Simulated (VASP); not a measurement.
# CsBr (Pm-3m) in VASP: notebook, part 2 of 2

VASP 6.6.1. The steps go on from the part before.

## Step 4: Single point, PBE (volume scaled by 0.94)

INCAR

```
SYSTEM = CsBr
PREC = Accurate ; ENCUT = 500
EDIFF = 1E-6 ; ISMEAR = 0
SIGMA = 0.02 ; LREAL = .FALSE.
LASPH = .TRUE. ; NELM = 120
ALGO = Normal ; ISIF = 2
LWAVE = .FALSE. ; LCHARG = .FALSE.
GGA = PE ; NBANDS = 15
GGA_COMPAT = .FALSE.
```

KPOINTS

```
Automatic mesh
0
G
  6 6 6
  0 0 0
```

POSCAR

```
CsBr
1.0
    4.2997068775      0.0000000000      0.0000000000
    0.0000000000      4.2997068775      0.0000000000
    0.0000000000      0.0000000000      4.2997068775
Cs Br
1 1
Direct
    0.0000000000      0.0000000000      0.0000000000
    0.5000000000      0.5000000000      0.5000000000
```

Potentials or basis: VASP PAW PBE potentials, release 64 (Cs_sv, Br).

Launch:

```sh
$ cat potpaw_PBE.64/Cs_sv/POTCAR potpaw_PBE.64/Br/POTCAR > POTCAR
$ mpirun -np 1 vasp_std > vasp.out
```

OUTCAR:

```text
SYSTEM = CsBr
   PREC = Accurate
   ENCUT = 500
   EDIFF = 1E-6
   ISMEAR = 0
   LREAL = .FALSE.
   LASPH = .TRUE.
   NELM = 120
   ISIF = 2
   GGA = PE

 ion  position               nearest neighbor table
   1  0.000  0.000  0.000-
   2  0.500  0.500  0.500-

  LATTYP: Found a simple cubic cell.
 ALAT       =     4.2997068775

  Lattice vectors:

 A1 = (   4.2997068775,   0.0000000000,   0.0000000000)
 A2 = (   0.0000000000,   4.2997068775,   0.0000000000)
 A3 = (   0.0000000000,   0.0000000000,   4.2997068775)

Analysis of symmetry for initial positions (statically):
=====================================================================
 Subroutine PRICEL returns:
 Original cell was already a primitive cell.

 Routine SETGRP: Setting up the symmetry group for a
 simple cubic supercell.

 Subroutine GETGRP returns: Found 48 space group operations
 (whereof 48 operations were pure point group operations)
 out of a pool of 48 trial point group operations.

The static configuration has the point symmetry O_h .
[... 166 lines left out ...]
      1     -20.1359      2.00000
      2     -12.7012      2.00000
      3      -6.7330      2.00000
      4      -6.7330      2.00000
      5      -6.7330      2.00000
      6      -0.3480      2.00000
      7      -0.3480      2.00000
      8      -0.3480      2.00000
      9       4.1353      0.00000
     10       4.5781      0.00000
     11       4.5781      0.00000
     12       8.7477      0.00000
     13       8.7477      0.00000
     14       8.7477      0.00000
[... 329 lines left out ...]
      2     -12.5253      2.00000
      3      -7.1279      2.00000
      4      -7.1279      2.00000
      5      -7.1279      2.00000
      6      -1.5043      2.00000
      7      -1.5043      2.00000
      8      -1.5043      2.00000
      9       7.9363      0.00000
     10       7.9363      0.00000
     11       7.9363      0.00000
     12       8.7875      0.00000
     13       8.7875      0.00000
     14       8.7875      0.00000
     15      10.9408      0.00000

------------------------ aborting loop because EDIFF is reached ----------------------------------------

  FORCE on cell =-STRESS in cart. coord.  units (eV):
  Direction    XX          YY          ZZ          XY          YZ          ZX
  --------------------------------------------------------------------------------------
  -------------------------------------------------------------------------------------
  Total        0.4638687      0.4638687      0.4638687     -0.0000000      0.0000000      0.0000000
  in kB        9.3495148      9.3495148      9.3495148     -0.0000000      0.0000000      0.0000000
  external PRESSURE =       9.3495148 kB  Pullay stress =       0.0000000 kB

 VOLUME and BASIS-vectors are now :
 -----------------------------------------------------------------------------
  energy-cutoff  :      500.00
  volume of cell :       79.49
      direct lattice vectors                 reciprocal lattice vectors
     4.299706878  0.000000000  0.000000000     0.232573994  0.000000000  0.000000000
     0.000000000  4.299706878  0.000000000     0.000000000  0.232573994  0.000000000
     0.000000000  0.000000000  4.299706878     0.000000000  0.000000000  0.232573994

 POSITION                                       TOTAL-FORCE (eV/Angst)
 -----------------------------------------------------------------------------------
      0.00000      0.00000      0.00000         0.000000      0.000000      0.000000
      2.14985      2.14985      2.14985         0.000000      0.000000      0.000000
 -----------------------------------------------------------------------------------
    total drift:                                0.000000      0.000000     -0.000000

  FREE ENERGIE OF THE ION-ELECTRON SYSTEM (eV)
  ---------------------------------------------------
  free  energy   TOTEN  =        -6.0093857975 eV

  energy  without entropy=       -6.0093857975  energy(sigma->0) =       -6.00938580
```

OSZICAR:

```text
N       E                     dE             d eps       ncg     rms          rms(c)
DAV:   1     0.886702074900E+02    0.88670E+02   -0.63882E+03   600   0.877E+02
DAV:   2     0.545890618175E+00   -0.88124E+02   -0.81545E+02   853   0.151E+02
DAV:   3    -0.621908139990E+01   -0.67650E+01   -0.67430E+01   789   0.472E+01
DAV:   4    -0.627434844092E+01   -0.55267E-01   -0.55263E-01   670   0.511E+00
DAV:   5    -0.627464974160E+01   -0.30130E-03   -0.30130E-03   796   0.388E-01    0.180E+00
DAV:   6    -0.604344087207E+01    0.23121E+00   -0.21457E-01   733   0.246E+00    0.105E+00
DAV:   7    -0.600639019628E+01    0.37051E-01   -0.12508E-01   761   0.181E+00    0.607E-01
DAV:   8    -0.600948928590E+01   -0.30991E-02   -0.13646E-02   663   0.682E-01    0.117E-01
DAV:   9    -0.600928271535E+01    0.20657E-03   -0.13587E-03   782   0.196E-01    0.673E-02
DAV:  10    -0.600938251418E+01   -0.99799E-04   -0.20072E-04   642   0.925E-02    0.166E-02
DAV:  11    -0.600938676122E+01   -0.42470E-05   -0.26717E-05   733   0.302E-02    0.102E-02
DAV:  12    -0.600938564530E+01    0.11159E-05   -0.44350E-06   691   0.124E-02    0.168E-03
DAV:  13    -0.600938579746E+01   -0.15216E-06   -0.38714E-07   384   0.354E-03
   1 F= -.60093858E+01 E0= -.60093858E+01  d E =-.133434E-24
```

Run time: 8.8 s. Hardware: 1 thread of Intel Xeon 6975P-C (Granite Rapids), shared host; peak memory 0.18 GiB.

What came out:

```
Free energy            : -6.0094 eV
Pressure               : 0.9 GPa
Band gap on the k mesh : 4.48 eV, indirect (the least direct gap lies 3.1 meV higher)
```

Caveat: spin-orbit coupling is left out, which moves the levels of the heavy elements.

## Step 5: Overview

```tsv
cell	gap on the mesh (eV)	pressure (GPa)
a = 4.433 Å, 2 atoms	4.14	-0.3
a = 4.475 Å, 2 atoms	4.04	-0.6
a = 4.300 Å, 2 atoms	4.48	0.9
```

Alike in all rows: task single point; level PBE; potentials or basis VASP PAW PBE potentials, release 64 (Cs_sv, Br); no spin polarisation; k mesh 6 × 6 × 6; cutoff (eV) 500; smearing gaussian 0.02 eV.

Caveats: spin-orbit coupling is left out, which moves the levels of the heavy elements.

Absolute energies hang on the potentials; compare differences alone.
